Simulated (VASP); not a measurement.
A run of VASP 6.6.1:

Contents of INCAR:

```
SYSTEM = CdS
  PREC = Accurate
  ENCUT = 520
  EDIFF = 1E-6
  ISMEAR = 0
  SIGMA = 0.02
  LREAL = Auto
  LASPH = .TRUE.
  NELM = 60
  ALGO = Normal
  ISIF = 2
  LWAVE = .FALSE.
  LCHARG = .TRUE.
  GGA = PE
  LELF = .TRUE.
  LVHAR = .TRUE.
  NBANDS = 96
```

The input KPOINTS:

```
regular mesh
0
G
  12 12 1
  0 0 0
```

The input POSCAR:

```
CdS
1.0
    4.1924976467      0.0000000000      0.0000000000
   -2.0962488234      3.6308094674      0.0000000000
    0.0000000000      0.0000000000     30.7777680434
Cd S
9 9
Direct
    0.0000000000      0.0000000000      0.0000092180
    0.3333333333      0.6666666667      0.1110768285
    0.0000000000      0.0000000000      0.2221072730
    0.6666666667      0.3333333333      0.3332558320
    0.3333333333      0.6666666667      0.4444427417
    0.6666666667      0.3333333333      0.5554550280
    0.0000000000      0.0000000000      0.6666584666
    0.6666666667      0.3333333333      0.7776746724
    0.3333333333      0.6666666667      0.8888264951
    0.0000000000      0.0000000000      0.0834375737
    0.3333333333      0.6666666667      0.1945204454
    0.0000000000      0.0000000000      0.3055642888
    0.6666666667      0.3333333333      0.4166962918
    0.3333333333      0.6666666667      0.5278748494
    0.6666666667      0.3333333333      0.6389093618
    0.0000000000      0.0000000000      0.7500893894
    0.6666666667      0.3333333333      0.8611330257
    0.3333333333      0.6666666667      0.9722682187
```

Potentials or basis: VASP PAW PBE potentials, release 64 (Cd, S).

The run is started by

```bash
$ cat potpaw_PBE.64/Cd/POTCAR potpaw_PBE.64/S/POTCAR > POTCAR
$ mpirun -np 1 vasp_std > vasp.out
```

Hardware: 1 thread of Oxide Virtual Turin-like Processor, on a shared host.

Task: How long does it take, and how much memory?

Result: Wall time 29 min on 1 thread of Oxide Virtual Turin-like Processor (shared host), peak memory 0.81 GiB. Counts: scf iterations 15, k points 19.
